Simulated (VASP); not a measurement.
## YMg3: relaxation of cell and atoms with LDA

YMg3:

```
Y Mg
1.0
     0.00000    3.65000    3.65000
     3.65000    0.00000    3.65000
     3.65000    3.65000    0.00000
Y Mg
1 3
Direct
  0.00000 0.00000 0.00000
  0.50000 0.50000 0.50000
  0.25000 0.25000 0.25000
  0.75000 0.75000 0.75000
```

```json
{
  "Program": "VASP 6.6.1",
  "Task": "relaxation of cell and atoms",
  "Functional": "LDA",
  "Potentials or basis": "VASP PAW LDA potentials, release 64 (Y_sv, Mg)",
  "Cutoff": "600 eV",
  "k mesh": "5 × 5 × 5",
  "Occupations": "gaussian, width 0.1 eV",
  "Spin": "no spin polarisation",
  "Dipole correction": "no",
  "Further INCAR settings": "ALGO = Normal; EDIFF = 1e-07; IBRION = 2; EDIFFG = -0.02; NSW = 80; ISIF = 3"
}
```

```
Relaxed volume                        : 22.70 Å³/atom
Relaxed cell                          : a = 5.045 Å, b = 5.045 Å, c = 5.045 Å, α = 60.00°, β = 60.00°, γ = 60.00°
Space group after relaxing (to 0.1 Å) : Fm-3m (No. 225)
Energy gained by relaxing             : 14.6 meV/atom
Ionic steps                           : 3
Pressure after relaxing               : 0.0 GPa
Band gap on the k mesh                : zero (an odd number of electrons rules out a gap without spin polarisation)
```

The path:
```csv
step,energy change (eV),largest force (eV/Å),pressure (GPa),volume (Å³)
1,0.0000,0.0000,-2.76,97.25
2,-0.0578,0.0000,-0.34,91.48
3,-0.0585,0.0000,0.00,90.81
```

Final structure:
```
Y Mg
1.0
     0.00000    3.56755    3.56755
     3.56755    0.00000    3.56755
     3.56755    3.56755    0.00000
Y Mg
1 3
Direct
  0.00000 0.00000 0.00000
  0.50000 0.50000 0.50000
  0.25000 0.25000 0.25000
  0.75000 0.75000 0.75000
```

Levels at points of the mesh, in eV from the Fermi level:
```
           k point  band 6  band 7  band 8  band 9  band 10  band 11
(0.00, 0.00, 0.00)   -0.68   -0.68   -0.68    0.86     0.86     2.12
```

It took 43 s on 1 thread of Intel(R) Xeon(R) Platinum 8375C CPU @ 2.90GHz (Ice Lake), with other jobs on the host, peak memory 0.24 GiB.
